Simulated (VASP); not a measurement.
# Bi (R-3m) in VASP: single point with PBEsol

Aim: the single point of Bi with PBEsol.

Everything below comes from runs of VASP 6.6.1. Logs are shortened: lines on timing, memory, paths and dates and some standing lists are left out, and cuts for length are marked.

### Step 1. The cell of the first run

Symmetry: R-3m, No. 166, trigonal system. The conventional cell has a = 4.535 Å, b = 4.535 Å, c = 11.814 Å, α = 90.00°, β = 90.00°, γ = 120.00°. Within 4.0 Å of Bi (site symmetry 3m) lie 6 Bi at 3.06 to 3.52 Å.

### Step 2. Single point, PBEsol

The input, INCAR:

```
PREC = Accurate
ENCUT = 500
EDIFF = 1E-6
ISMEAR = 1
SIGMA = 0.1
LREAL = False
LASPH = True
NELM = 120
ALGO = Normal
ISIF = 2
LWAVE = False
LCHARG = True
GGA = PS
LELF = True
LVHAR = True
NBANDS = 22
GGA_COMPAT = False
```

The input, KPOINTS:

```
Automatic mesh
0
Gamma
  6 6 6
```

The input, POSCAR:

```
Bi
1.0
    2.2675000000      1.3091420000      3.9380000000
   -2.2675000000      1.3091420000      3.9380000000
    0.0000000000     -2.6182830000      3.9380000000
Bi
2
Direct
    0.2340000000      0.2340000000      0.2340000000
    0.7660000000      0.7660000000      0.7660000000
```

Potentials or basis: VASP PAW PBE potentials, release 64 (Bi_d).

Run with:

```sh
$ cat potpaw_PBE.64/Bi_d/POTCAR > POTCAR
$ mpirun -np 1 vasp_std > vasp.out
```

OUTCAR:

```text
PREC = Accurate
   ENCUT = 500
   EDIFF = 1E-6
   ISMEAR = 1
   LREAL = False
   LASPH = True
   NELM = 120
   ISIF = 2
   GGA = PS

 ion  position               nearest neighbor table
   1  0.234  0.234  0.234-   2 3.06   2 3.06   2 3.06   2 3.52   2 3.52   2 3.52
   2  0.766  0.766  0.766-   1 3.06   1 3.06   1 3.06   1 3.52   1 3.52   1 3.52

  LATTYP: Found a trigonal (rhomboedric) cell.
 ALAT       =     4.7289801254
 COS(alpha) =     0.5401781446

  Lattice vectors:

 A1 = (   2.2675000000,   1.3091420000,   3.9380000000)
 A2 = (  -2.2675000000,   1.3091420000,   3.9380000000)
 A3 = (   0.0000000000,  -2.6182830000,   3.9380000000)

Analysis of symmetry for initial positions (statically):
=====================================================================
 Subroutine PRICEL returns:
 Original cell was already a primitive cell.

 Routine SETGRP: Setting up the symmetry group for a
 trigonal (rhombohedral) supercell.

 Subroutine GETGRP returns: Found 12 space group operations
 (whereof 12 operations were pure point group operations)
 out of a pool of 12 trial point group operations.

The static configuration has the point symmetry D_3d.

Analysis of symmetry for dynamics (positions and initial velocities):
=====================================================================
 Subroutine PRICEL returns:
 Original cell was already a primitive cell.

 Routine SETGRP: Setting up the symmetry group for a
 trigonal (rhombohedral) supercell.

 Subroutine GETGRP returns: Found 12 space group operations
 (whereof 12 operations were pure point group operations)
 out of a pool of 12 trial point group operations.

The dynamic configuration has the point symmetry D_3d.

 Subroutine INISYM returns: Found 12 space group operations
 (whereof 12 operations are pure point group operations),
 and found     1 'primitive' translations

----------------------------------------------------------------------------------------

                                     Primitive cell

  volume of cell :      70.1392

  direct lattice vectors                    reciprocal lattice vectors
     2.267500000  1.309142000  3.938000000     0.220507166  0.127309879  0.084645325
    -2.267500000  1.309142000  3.938000000    -0.220507166  0.127309879  0.084645325
     0.000000000 -2.618283000  3.938000000     0.000000000 -0.254619757  0.084645358

  length of vectors
     4.728980125  4.728980125  4.728979791     0.268320791  0.268320791  0.268320810

  position of ions in fractional coordinates (direct lattice)
     0.234000000  0.234000000  0.234000000
     0.766000000  0.766000000  0.766000000

  ion indices of the primitive-cell ions
   primitive index   ion index
                 1           1
                 2           2

----------------------------------------------------------------------------------------

 KPOINTS: Automatic mesh

Automatic generation of k-mesh.
 Grid dimensions read from file:
 generate k-points for:    6    6    6

 Generating k-lattice:

  Cartesian coordinates                     Fractional coordinates (reciprocal lattice)
     0.036751194  0.021218313  0.014107554     0.166666667  0.000000000  0.000000000
    -0.036751194  0.021218313  0.014107554     0.000000000  0.166666667  0.000000000
     0.000000000 -0.042436626  0.014107560     0.000000000  0.000000000  0.166666667

  Length of vectors
     0.044720132  0.044720132  0.044720135

  Shift w.r.t. Gamma in fractional coordinates (k-lattice)
     0.000000000  0.000000000  0.000000000

 Subroutine IBZKPT returns following result:
 ===========================================

 Found     32 irreducible k-points:

 Following reciprocal coordinates:
            Coordinates               Weight
  0.000000  0.000000  0.000000      1.000000
  0.166667 -0.000000  0.000000      6.000000
  0.333333 -0.000000  0.000000      6.000000
  0.500000  0.000000  0.000000      3.000000
  0.166667  0.166667  0.000000      6.000000
  0.333333  0.166667  0.000000     12.000000
[... 16 lines left out ...]
  0.500000  0.500000  0.166667      6.000000
 -0.333333  0.500000  0.166667     12.000000
 [... further k-points ...]
   k-points           NKPTS =     32   k-points in BZ     NKDIM =     32   number of bands    NBANDS=     22
   number of dos      NEDOS =    301   number of ions     NIONS =      2
   total plane-waves  NPLWV =  46656
   dimension x,y,z NGX =    36 NGY =   36 NGZ =   36
   dimension x,y,z NGXF=    72 NGYF=   72 NGZF=   72
   ions per type =               2
   NGX,Y,Z   is equivalent  to a cutoff of  12.66, 12.66, 12.66 a.u.
   NGXF,Y,Z  is equivalent  to a cutoff of  25.31, 25.31, 25.31 a.u.
 SYSTEM =  unknown system
   PREC   = accura    normal or accurate (medium, high low for compatibility)
   ISTART =      0    job   : 0-new  1-cont  2-samecut
   ICHARG =      2    charge: 1-file 2-atom 10-const
   ISPIN  =      1    spin polarized calculation?
   LNONCOLLINEAR =      F non collinear calculations
   LSORBIT =      F    spin-orbit coupling
   LASPH  =      T    aspherical Exc in radial PAW
   ENCUT  =  500.0 eV  36.75 Ry    6.06 a.u.   8.62  8.62  8.62*2*pi/ulx,y,z
   NELM   =    120;   NELMIN=  2; NELMDL= -5     # of ELM steps
   EDIFF  = 0.1E-05   stopping-criterion for ELM
   LREAL  =      F    real-space projection
   EDIFFG = 0.1E-04   stopping-criterion for IOM
   NSW    =      0    number of steps for IOM
   IBRION =     -1    ionic relax: 0-MD 1-quasi-New 2-CG
   NFREE  =      0    steps in history (QN), initial steepest desc. (CG)
   ISIF   =      2    stress and relaxation
   ISYM   =      2    0-nonsym 1-usesym 2-fastsym
   POTIM  = 0.5000    time-step for ionic-motion
   TEBEG  =    0.0;   TEEND  =   0.0 temperature during run
   PSTRESS=    0.0 pullay stress
   NELECT =      30.0000    total number of electrons
   NUPDOWN=      -1.0000    fix difference up-down
   EMIN   =  10.00;   EMAX   =-10.00  energy-range for DOS
   EFERMI =   0.00;   METHOD = LEGACY
   ISMEAR =     1;   SIGMA  =   0.10  broadening in eV -4-tet -1-fermi 0-gaus
   EFERMI_NEDOS =   21; number of points for ismear=-14 and -15
   IALGO  =     38    algorithm
   IMIX   =      4    mixing-type and parameters
     AMIX     =   0.40;   BMIX     =  1.00
     AMIX_MAG =   1.60;   BMIX_MAG =  1.00
  volume/ion in A,a.u.               =      35.07       236.66
  Fermi-wavevector in a.u.,A,eV,Ry     =   1.233469  2.330919 20.700530  1.521446
  Thomas-Fermi vector in A             =   2.368198
   LORBIT       =      0    0 simple, 1 ext, 2 COOP (PROOUT), +10 PAW based schemes
   GGA     = PS    functional components
   LHFCALC =     F    Hartree Fock is set to
   AEXX    =    0.0000 exact exchange contribution
   IVDW    =     0    specifies the selected vdW correction
   LEPSILON=     F    determine dielectric tensor
   LRPA    =     F    only Hartree local field effects (RPA)
 non-spin polarized calculation
 Methfessel and Paxton  Order N= 1 SIGMA  =   0.10
  energy-cutoff  :      500.00
  volume of cell :       70.14
 maximum number of plane-waves:      1808
 NGX is ok and might be reduce to    36

 number of electron      30.0000004 magnetization

 Free energy of the ion-electron system (eV)
  ---------------------------------------------------
  ext. energy  EPLUGINS =         0.00000000
  ---------------------------------------------------
  free energy    TOTEN  =        -8.62329019 eV

  energy without entropy =       -8.62281761  energy(sigma->0) =       -8.62313266

 E-fermi :   6.0999     XC(G=0):  -9.7151

 val. band max:        6.0954532678   @ k =  -0.3333   0.5000   0.3333
 cond. band min:       6.7107750053   @ k =   0.3333  -0.0000   0.0000
 fundamental gap:      0.6153217376
 Fermi energy:         6.0998830143

 k-point     1 :       0.0000    0.0000    0.0000
  band No.  band energies     occupation
      1     -16.6563      2.00000
      2     -16.6563      2.00000
      3     -16.5021      2.00000
      4     -16.5021      2.00000
      5     -16.4855      2.00000
      6     -16.3139      2.00000
[... 14 lines left out ...]
     21      11.9649      0.00000
     22      12.2352      0.00000

 k-point     2 :       0.1667   -0.0000    0.0000
  band No.  band energies     occupation
      1     -16.6364      2.00000
      2     -16.6304      2.00000
      3     -16.4935      2.00000
      4     -16.4865      2.00000
      5     -16.4716      2.00000
      6     -16.3275      2.00000
[... 14 lines left out ...]
     21      12.3105      0.00000
     22      14.0821      0.00000

 k-point     3 :       0.3333   -0.0000    0.0000
  band No.  band energies     occupation
      1     -16.5884      2.00000
      2     -16.5605      2.00000
      3     -16.4761      2.00000
      4     -16.4463      2.00000
      5     -16.4320      2.00000
      6     -16.3720      2.00000
[... 14 lines left out ...]
     21      13.6994      0.00000
     22      16.4729      0.00000

 k-point     4 :       0.5000    0.0000    0.0000
  band No.  band energies     occupation
      1     -16.5569      2.00000
      2     -16.4865      2.00000
      3     -16.4652      2.00000
      4     -16.4441      2.00000
      5     -16.4055      2.00000
      6     -16.3900      2.00000
[... 14 lines left out ...]
     21      15.2666      0.00000
     22      15.5342      0.00000

 k-point     5 :       0.1667    0.1667    0.0000
  band No.  band energies     occupation
      1     -16.6529      2.00000
      2     -16.6051      2.00000
      3     -16.5019      2.00000
      4     -16.4789      2.00000
      5     -16.4652      2.00000
      6     -16.3329      2.00000
[... 417 lines left out ...]
 k-point    22 :      -0.1667    0.3333    0.1667
  band No.  band energies     occupation
      1     -16.6166      2.00000
      2     -16.4914      2.00000
      3     -16.4768      2.00000
      4     -16.4392      2.00000
      5     -16.4157      2.00000
      6     -16.3878      2.00000
[... 14 lines left out ...]
     21      14.6533      0.00000
     22      15.3629      0.00000

 k-point    23 :       0.5000    0.5000    0.1667
  band No.  band energies     occupation
      1     -16.6260      2.00000
      2     -16.5251      2.00000
      3     -16.5001      2.00000
      4     -16.4282      2.00000
      5     -16.4191      2.00000
      6     -16.3692      2.00000
[... 14 lines left out ...]
     21      15.5481      0.00000
     22      16.4286      0.00000

 k-point    24 :      -0.3333    0.5000    0.1667
  band No.  band energies     occupation
      1     -16.6143      2.00000
      2     -16.5195      2.00000
      3     -16.4855      2.00000
      4     -16.4351      2.00000
      5     -16.3982      2.00000
      6     -16.3866      2.00000
[... 14 lines left out ...]
     21      16.1487      0.00000
     22      16.5075      0.00000

 [... further k-points ...]

------------------------ aborting loop because EDIFF is reached ----------------------------------------

  FORCE on cell =-STRESS in cart. coord.  units (eV):
  Direction    XX          YY          ZZ          XY          YZ          ZX
  --------------------------------------------------------------------------------------
  -------------------------------------------------------------------------------------
  Total       -0.1796005     -0.1796005     -0.1061125      0.0000000     -0.0000000      0.0000000
  in kB       -4.1025824     -4.1025819     -2.4239089      0.0000000     -0.0000002      0.0000000
  external PRESSURE =      -3.5430244 kB  Pullay stress =       0.0000000 kB

 VOLUME and BASIS-vectors are now :
 -----------------------------------------------------------------------------
  energy-cutoff  :      500.00
  volume of cell :       70.14
      direct lattice vectors                 reciprocal lattice vectors
     2.267500000  1.309142000  3.938000000     0.220507166  0.127309879  0.084645325
    -2.267500000  1.309142000  3.938000000    -0.220507166  0.127309879  0.084645325
     0.000000000 -2.618283000  3.938000000     0.000000000 -0.254619757  0.084645358

 POSITION                                       TOTAL-FORCE (eV/Angst)
 -----------------------------------------------------------------------------------
      0.00000      0.00000      2.76448         0.000000      0.000000      0.054145
      0.00000      0.00000      9.04952         0.000000     -0.000000     -0.054145
 -----------------------------------------------------------------------------------
    total drift:                               -0.000000      0.000000     -0.000000

  FREE ENERGIE OF THE ION-ELECTRON SYSTEM (eV)
  ---------------------------------------------------
  free  energy   TOTEN  =        -8.6232901930 eV

  energy  without entropy=       -8.6228176072  energy(sigma->0) =       -8.62313266
```

Run time: 50 s. Hardware: 1 thread of Intel Xeon 8481C, shared host; peak memory 0.21 GiB.

What came out:

```
Free energy            : -8.6233 eV
Pressure               : -0.4 GPa
Largest force          : 0.054 eV/Å
Band gap on the k mesh : zero (bands 15 and 16 overlap by 0.16 eV)
```

Forces in eV/Å, atoms in the order of the input:
```
Bi   0.000  0.000  0.054
Bi   0.000  0.000 -0.054
```

Levels at points of the mesh, in eV from the Fermi level:
| k point | band 12 | band 13 | band 14 | band 15 | band 16 | band 17 | band 18 | band 19 |
| --- | --- | --- | --- | --- | --- | --- | --- | --- |
| (0.00, 0.00, 0.00) | -7.36 | -1.37 | -1.11 | -1.11 | 2.61 | 3.08 | 3.08 | 5.73 |
| (0.50, 0.00, 0.00) | -10.44 | -1.22 | -1.08 | -0.17 | -0.17 | 0.62 | 1.12 | 7.57 |
| (0.50, 0.50, 0.00) | -9.36 | -4.62 | -2.93 | -2.82 | 2.42 | 5.08 | 5.55 | 6.92 |
| (0.50, 0.50, 0.50) | -9.83 | -0.86 | -0.50 | -0.50 | 0.78 | 0.78 | 0.84 | 7.07 |

Caveat: the PAW data sets were made with another functional, which shifts forces and pressure a little; spin-orbit coupling is left out, which moves the levels of the heavy elements.

The gap in the log of VASP goes by the Fermi energy; the results here count the filled bands.